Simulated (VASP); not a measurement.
# SnTe (Fm-3m) in VASP: notebook

Runs on SnTe. Level: PBE. Tasks: single point.

All numbers are computed with VASP 6.6.1; they aren't measurements. Logs are shortened: lines on timing, memory, paths and dates and some standing lists are left out, and cuts for length are marked.

## 1. The cell of the first run

It takes space group Fm-3m (No. 225, cubic). The conventional cell has a = 6.411 Å, b = 6.411 Å, c = 6.411 Å, α = 90.00°, β = 90.00°, γ = 90.00°. Sn (site symmetry m-3m) has 6 Te at 3.21 Å within 4.2 Å. Within 4.2 Å of Te (site symmetry m-3m) lie 6 Sn at 3.21 Å.

## 2. Single point, PBE

INCAR

```
  PREC = Accurate
  ENCUT = 500
  EDIFF = 1E-6
  ISMEAR = 0
  SIGMA = 0.01
  LREAL = F
  LASPH = T
  NELM = 120
  ALGO = Normal
  ISIF = 2
  LWAVE = F
  LCHARG = T
  GGA = PE
  LELF = T
  LVHAR = T
  NBANDS = 17
  GGA_COMPAT = F
```

KPOINTS

```
regular mesh
0
Gamma
  10 10 10
```

POSCAR

```
SnTe
1.0
    0.0000000000      3.2054535730      3.2054535730
    3.2054535730      0.0000000000      3.2054535730
    3.2054535730      3.2054535730      0.0000000000
Sn Te
1 1
Direct
    0.0000000000      0.0000000000      0.0000000000
    0.5000000000      0.5000000000      0.5000000000
```

Potentials or basis: VASP PAW PBE potentials, release 64 (Sn_d, Te).

The run is started by

```console
$ cat potpaw_PBE.64/Sn_d/POTCAR potpaw_PBE.64/Te/POTCAR > POTCAR
$ mpirun -np 1 vasp_std > vasp.out
```

OUTCAR:

```text
PREC = Accurate
   ENCUT = 500
   EDIFF = 1E-6
   ISMEAR = 0
   LREAL = F
   LASPH = T
   NELM = 120
   ISIF = 2
   GGA = PE

 ion  position               nearest neighbor table
   1  0.000  0.000  0.000-   2 3.21   2 3.21   2 3.21   2 3.21   2 3.21   2 3.21
   2  0.500  0.500  0.500-   1 3.21   1 3.21   1 3.21   1 3.21   1 3.21   1 3.21

  LATTYP: Found a face centered cubic cell.
 ALAT       =     6.4109071460

  Lattice vectors:

 A1 = (   0.0000000000,   3.2054535730,   3.2054535730)
 A2 = (   3.2054535730,   0.0000000000,   3.2054535730)
 A3 = (   3.2054535730,   3.2054535730,   0.0000000000)

Analysis of symmetry for initial positions (statically):
=====================================================================
 Subroutine PRICEL returns:
 Original cell was already a primitive cell.

 Routine SETGRP: Setting up the symmetry group for a
 face centered cubic supercell.

 Subroutine GETGRP returns: Found 48 space group operations
 (whereof 48 operations were pure point group operations)
 out of a pool of 48 trial point group operations.

The static configuration has the point symmetry O_h .

Analysis of symmetry for dynamics (positions and initial velocities):
=====================================================================
 Subroutine PRICEL returns:
 Original cell was already a primitive cell.

 Routine SETGRP: Setting up the symmetry group for a
 face centered cubic supercell.

 Subroutine GETGRP returns: Found 48 space group operations
 (whereof 48 operations were pure point group operations)
 out of a pool of 48 trial point group operations.

The dynamic configuration has the point symmetry O_h .

 Subroutine INISYM returns: Found 48 space group operations
 (whereof 48 operations are pure point group operations),
 and found     1 'primitive' translations

----------------------------------------------------------------------------------------

                                     Primitive cell

  volume of cell :      65.8716

  direct lattice vectors                    reciprocal lattice vectors
     0.000000000  3.205453573  3.205453573    -0.155984165  0.155984165  0.155984165
     3.205453573  0.000000000  3.205453573     0.155984165 -0.155984165  0.155984165
     3.205453573  3.205453573  0.000000000     0.155984165  0.155984165 -0.155984165

  length of vectors
     4.533195916  4.533195916  4.533195916     0.270172499  0.270172499  0.270172499

  position of ions in fractional coordinates (direct lattice)
     0.000000000  0.000000000  0.000000000
     0.500000000  0.500000000  0.500000000

  ion indices of the primitive-cell ions
   primitive index   ion index
                 1           1
                 2           2

----------------------------------------------------------------------------------------

 KPOINTS: regular mesh

Automatic generation of k-mesh.
 Grid dimensions read from file:
 generate k-points for:   10   10   10

 Generating k-lattice:

  Cartesian coordinates                     Fractional coordinates (reciprocal lattice)
    -0.015598417  0.015598417  0.015598417     0.100000000  0.000000000  0.000000000
     0.015598417 -0.015598417  0.015598417     0.000000000  0.100000000  0.000000000
     0.015598417  0.015598417 -0.015598417     0.000000000  0.000000000  0.100000000

  Length of vectors
     0.027017250  0.027017250  0.027017250

  Shift w.r.t. Gamma in fractional coordinates (k-lattice)
     0.000000000  0.000000000  0.000000000

 Subroutine IBZKPT returns following result:
 ===========================================

 Found     47 irreducible k-points:

 Following reciprocal coordinates:
            Coordinates               Weight
  0.000000  0.000000  0.000000      1.000000
  0.100000  0.000000  0.000000      8.000000
  0.200000  0.000000  0.000000      8.000000
  0.300000  0.000000  0.000000      8.000000
  0.400000  0.000000  0.000000      8.000000
  0.500000  0.000000  0.000000      4.000000
[... 16 lines left out ...]
  0.300000  0.300000  0.000000      6.000000
  0.400000  0.300000  0.000000     24.000000
 [... further k-points ...]
   k-points           NKPTS =     47   k-points in BZ     NKDIM =     47   number of bands    NBANDS=     17
   number of dos      NEDOS =    301   number of ions     NIONS =      2
   total plane-waves  NPLWV =  46656
   dimension x,y,z NGX =    36 NGY =   36 NGZ =   36
   dimension x,y,z NGXF=    72 NGYF=   72 NGZF=   72
   ions per type =               1   1
   NGX,Y,Z   is equivalent  to a cutoff of  13.20, 13.20, 13.20 a.u.
   NGXF,Y,Z  is equivalent  to a cutoff of  26.40, 26.40, 26.40 a.u.
 SYSTEM =  unknown system
   PREC   = accura    normal or accurate (medium, high low for compatibility)
   ISTART =      0    job   : 0-new  1-cont  2-samecut
   ICHARG =      2    charge: 1-file 2-atom 10-const
   ISPIN  =      1    spin polarized calculation?
   LNONCOLLINEAR =      F non collinear calculations
   LSORBIT =      F    spin-orbit coupling
   LASPH  =      T    aspherical Exc in radial PAW
   ENCUT  =  500.0 eV  36.75 Ry    6.06 a.u.   8.27  8.27  8.27*2*pi/ulx,y,z
   NELM   =    120;   NELMIN=  2; NELMDL= -5     # of ELM steps
   EDIFF  = 0.1E-05   stopping-criterion for ELM
   LREAL  =      F    real-space projection
[... 7 lines left out ...]
   TEBEG  =    0.0;   TEEND  =   0.0 temperature during run
   PSTRESS=    0.0 pullay stress
   NELECT =      20.0000    total number of electrons
   NUPDOWN=      -1.0000    fix difference up-down
   EMIN   =  10.00;   EMAX   =-10.00  energy-range for DOS
   EFERMI =   0.00;   METHOD = LEGACY
   ISMEAR =     0;   SIGMA  =   0.01  broadening in eV -4-tet -1-fermi 0-gaus
   EFERMI_NEDOS =   21; number of points for ismear=-14 and -15
   IALGO  =     38    algorithm
   IMIX   =      4    mixing-type and parameters
     AMIX     =   0.40;   BMIX     =  1.00
     AMIX_MAG =   1.60;   BMIX_MAG =  1.00
  volume/ion in A,a.u.               =      32.94       222.26
  Fermi-wavevector in a.u.,A,eV,Ry     =   1.100319  2.079302 16.472604  1.210702
  Thomas-Fermi vector in A             =   2.236728
   LORBIT       =      0    0 simple, 1 ext, 2 COOP (PROOUT), +10 PAW based schemes
   GGA     = PE    functional components
   LHFCALC =     F    Hartree Fock is set to
   AEXX    =    0.0000 exact exchange contribution
   IVDW    =     0    specifies the selected vdW correction
   LEPSILON=     F    determine dielectric tensor
   LRPA    =     F    only Hartree local field effects (RPA)
 non-spin polarized calculation
 Gauss-broadening in eV      SIGMA  =   0.01
  energy-cutoff  :      500.00
  volume of cell :       65.87
 maximum number of plane-waves:      1695
 NGX is ok and might be reduce to    36

 number of electron      20.0000005 magnetization

 Free energy of the ion-electron system (eV)
  ---------------------------------------------------
  ext. energy  EPLUGINS =         0.00000000
  ---------------------------------------------------
  free energy    TOTEN  =        -7.56495435 eV

  energy without entropy =       -7.56495430  energy(sigma->0) =       -7.56495433

 E-fermi :   6.3462     XC(G=0):  -9.2637

 val. band max:        6.3197955880   @ k =   0.5000   0.0000   0.0000
 cond. band min:       6.3725904172   @ k =   0.5000   0.0000   0.0000
 fundamental gap:      0.0527948291
 Fermi energy:         6.3461929033

 k-point     1 :       0.0000    0.0000    0.0000
  band No.  band energies     occupation
      1     -15.5593      2.00000
      2     -15.5593      2.00000
      3     -15.5563      2.00000
      4     -15.5563      2.00000
      5     -15.5563      2.00000
      6      -6.1041      2.00000
[... 9 lines left out ...]
     16      11.1709      0.00000
     17      13.1497      0.00000

 k-point     2 :       0.1000    0.0000    0.0000
  band No.  band energies     occupation
      1     -15.5596      2.00000
      2     -15.5596      2.00000
      3     -15.5562      2.00000
      4     -15.5559      2.00000
      5     -15.5559      2.00000
      6      -6.0260      2.00000
[... 9 lines left out ...]
     16      11.3700      0.00000
     17      13.7551      0.00000

 k-point     3 :       0.2000    0.0000    0.0000
  band No.  band energies     occupation
      1     -15.5606      2.00000
      2     -15.5606      2.00000
      3     -15.5558      2.00000
      4     -15.5545      2.00000
      5     -15.5545      2.00000
      6      -5.8013      2.00000
[... 9 lines left out ...]
     16      11.9288      0.00000
     17      15.1251      0.00000

 k-point     4 :       0.3000    0.0000    0.0000
  band No.  band energies     occupation
      1     -15.5619      2.00000
      2     -15.5619      2.00000
      3     -15.5554      2.00000
      4     -15.5527      2.00000
      5     -15.5527      2.00000
      6      -5.4665      2.00000
[... 9 lines left out ...]
     16      12.8108      0.00000
     17      16.7676      0.00000

 k-point     5 :       0.4000    0.0000    0.0000
  band No.  band energies     occupation
      1     -15.5630      2.00000
      2     -15.5630      2.00000
      3     -15.5551      2.00000
      4     -15.5512      2.00000
      5     -15.5512      2.00000
      6      -5.1167      2.00000
[... 9 lines left out ...]
     16      13.9736      0.00000
     17      16.0484      0.00000

 k-point     6 :       0.5000    0.0000    0.0000
  band No.  band energies     occupation
      1     -15.5634      2.00000
      2     -15.5634      2.00000
      3     -15.5550      2.00000
      4     -15.5506      2.00000
      5     -15.5506      2.00000
      6      -4.9501      2.00000
[... 9 lines left out ...]
     16      15.1186      0.00000
     17      15.1186      0.00000
[... 281 lines left out ...]
 k-point    21 :      -0.3000    0.2000    0.0000
  band No.  band energies     occupation
      1     -15.5635      2.00000
      2     -15.5621      2.00000
      3     -15.5540      2.00000
      4     -15.5518      2.00000
      5     -15.5518      2.00000
      6      -5.0419      2.00000
[... 9 lines left out ...]
     16      14.2673      0.00000
     17      15.4915      0.00000

 k-point    22 :      -0.2000    0.2000    0.0000
  band No.  band energies     occupation
      1     -15.5621      2.00000
      2     -15.5618      2.00000
      3     -15.5550      2.00000
      4     -15.5533      2.00000
      5     -15.5520      2.00000
      6      -5.3598      2.00000
[... 9 lines left out ...]
     16      14.3016      0.00000
     17      14.7448      0.00000

 k-point    23 :       0.3000    0.3000    0.0000
  band No.  band energies     occupation
      1     -15.5674      2.00000
      2     -15.5583      2.00000
      3     -15.5569      2.00000
      4     -15.5508      2.00000
      5     -15.5508      2.00000
      6      -5.2804      2.00000
[... 9 lines left out ...]
     16      14.8279      0.00000
     17      14.8349      0.00000

 k-point    24 :       0.4000    0.3000    0.0000
  band No.  band energies     occupation
      1     -15.5688      2.00000
      2     -15.5582      2.00000
      3     -15.5570      2.00000
      4     -15.5499      2.00000
      5     -15.5496      2.00000
      6      -5.0313      2.00000
[... 9 lines left out ...]
     16      15.4041      0.00000
     17      15.8562      0.00000

 [... further k-points ...]

------------------------ aborting loop because EDIFF is reached ----------------------------------------

  FORCE on cell =-STRESS in cart. coord.  units (eV):
  Direction    XX          YY          ZZ          XY          YZ          ZX
  --------------------------------------------------------------------------------------
  -------------------------------------------------------------------------------------
  Total       -0.0249022     -0.0249022     -0.0249022      0.0000000      0.0000000      0.0000000
  in kB       -0.6056887     -0.6056887     -0.6056887      0.0000000      0.0000000      0.0000000
  external PRESSURE =      -0.6056887 kB  Pullay stress =       0.0000000 kB

 VOLUME and BASIS-vectors are now :
 -----------------------------------------------------------------------------
  energy-cutoff  :      500.00
  volume of cell :       65.87
      direct lattice vectors                 reciprocal lattice vectors
     0.000000000  3.205453573  3.205453573    -0.155984165  0.155984165  0.155984165
     3.205453573  0.000000000  3.205453573     0.155984165 -0.155984165  0.155984165
     3.205453573  3.205453573  0.000000000     0.155984165  0.155984165 -0.155984165

 POSITION                                       TOTAL-FORCE (eV/Angst)
 -----------------------------------------------------------------------------------
      0.00000      0.00000      0.00000        -0.000000      0.000000     -0.000000
      3.20545      3.20545      3.20545         0.000000      0.000000      0.000000
 -----------------------------------------------------------------------------------
    total drift:                               -0.000000      0.000000      0.000000

  FREE ENERGIE OF THE ION-ELECTRON SYSTEM (eV)
  ---------------------------------------------------
  free  energy   TOTEN  =        -7.5649543474 eV

  energy  without entropy=       -7.5649543049  energy(sigma->0) =       -7.56495433
```

Wall time 42 s (1 thread of Intel Xeon 8481C, shared host); peak memory 0.23 GiB.

Results:

| Item | Value |
| --- | --- |
| Free energy | -7.5650 eV |
| Pressure | -0.1 GPa |
| Band gap on the k mesh | 0.05 eV |

Caveat: semilocal functionals underestimate gaps, and a narrow one can read as zero; spin-orbit coupling is left out, which moves the levels of the heavy elements.

## 3. Single point, PBE

INCAR

```
SYSTEM = SnTe
  PREC = Accurate
  ENCUT = 500
  EDIFF = 1E-6
  ISMEAR = 0
  SIGMA = 0.01
  LREAL = .False.
  LASPH = .True.
  NELM = 120
  ALGO = Normal
  ISIF = 2
  LWAVE = .False.
  LCHARG = .False.
  GGA = PE
  NBANDS = 17
  GGA_COMPAT = .False.
```

KPOINTS

```
regular mesh
0
Gamma
  10 10 10
  0 0 0
```

POSCAR is that of step 2.

Potentials or basis: VASP PAW PBE potentials, release 64 (Sn_d, Te).

The run is started by

```console
$ cat potpaw_PBE.64/Sn_d/POTCAR potpaw_PBE.64/Te/POTCAR > POTCAR
$ mpirun -np 1 vasp_std > vasp.out
```

Wall time 34 s (1 thread of Intel Xeon 8481C, shared host); peak memory 0.23 GiB.

The run converged. Its results:

| Item | Value |
| --- | --- |
| Free energy | -7.5650 eV |
| Pressure | -0.1 GPa |
| Band gap on the k mesh | 0.05 eV |

Levels at points of the mesh, in eV from the valence-band top:
```tsv
k point	band 7	band 8	band 9	band 10	band 11	band 12	band 13	band 14
(0.00, 0.00, 0.00)	-4.87	-2.00	-2.00	-2.00	3.25	3.25	3.25	4.85
(0.50, 0.00, 0.00)	-8.06	-1.67	-1.67	0.00	0.05	0.45	0.45	7.67
(0.50, 0.50, 0.00)	-6.42	-5.21	-3.49	-3.49	2.38	4.68	4.68	6.02
```

Caveat: semilocal functionals underestimate gaps, and a narrow one can read as zero; spin-orbit coupling is left out, which moves the levels of the heavy elements. A k mesh can miss the band edges.
